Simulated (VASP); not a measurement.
Write the native input for VASP 6.6.1 that does the following.

```yaml
Task: single point
Functional: PBE
Potentials_or_basis: VASP PAW PBE potentials, release 64 (Ga_d, P)
Cutoff: 500 eV
k_mesh: 6 × 6 × 6
Occupations: gaussian, width 0.01 eV
Spin: no spin polarisation
Dipole_correction: no
Further_INCAR_settings: ALGO = Normal; EDIFF = 1e-06; NBANDS = 16
```

The structure of GaP lies in POSCAR:

```
GaP
1.0
    0.0000000000      2.7252500000      2.7252500000
    2.7252500000      0.0000000000      2.7252500000
    2.7252500000      2.7252500000      0.0000000000
Ga P
1 1
Direct
   -0.0091734703      0.0091734703     -0.0091734703
    0.2500000000      0.2500000000      0.2500000000
```

These files were run (other wordings do the same):

INCAR

```
SYSTEM = GaP
  PREC = Accurate
  ENCUT = 500
  EDIFF = 1E-6
  ISMEAR = 0
  SIGMA = 0.01
  LREAL = .FALSE.
  LASPH = .TRUE.
  NELM = 120
  ALGO = Normal
  ISIF = 2
  LWAVE = .FALSE.
  LCHARG = .FALSE.
  GGA = PE
  NBANDS = 16
  GGA_COMPAT = .FALSE.
```

KPOINTS

```
regular mesh
0
G
  6 6 6
  0 0 0
```

Potentials or basis: VASP PAW PBE potentials, release 64 (Ga_d, P).

Run with:

```console
$ cat potpaw_PBE.64/Ga_d/POTCAR potpaw_PBE.64/P/POTCAR > POTCAR
$ mpirun -np 1 vasp_std > vasp.out
```

Results of the run:

| Item | Value |
| --- | --- |
| Pressure | 2.5 GPa |
| Largest force | 0.501 eV/Å |
| Band gap on the k mesh | 1.44 eV (least direct gap 1.68 eV) |

Run time: 27 s on 1 thread of Intel(R) Xeon(R) Platinum 8488C (Sapphire Rapids), with other jobs on the host, peak memory 0.16 GiB.
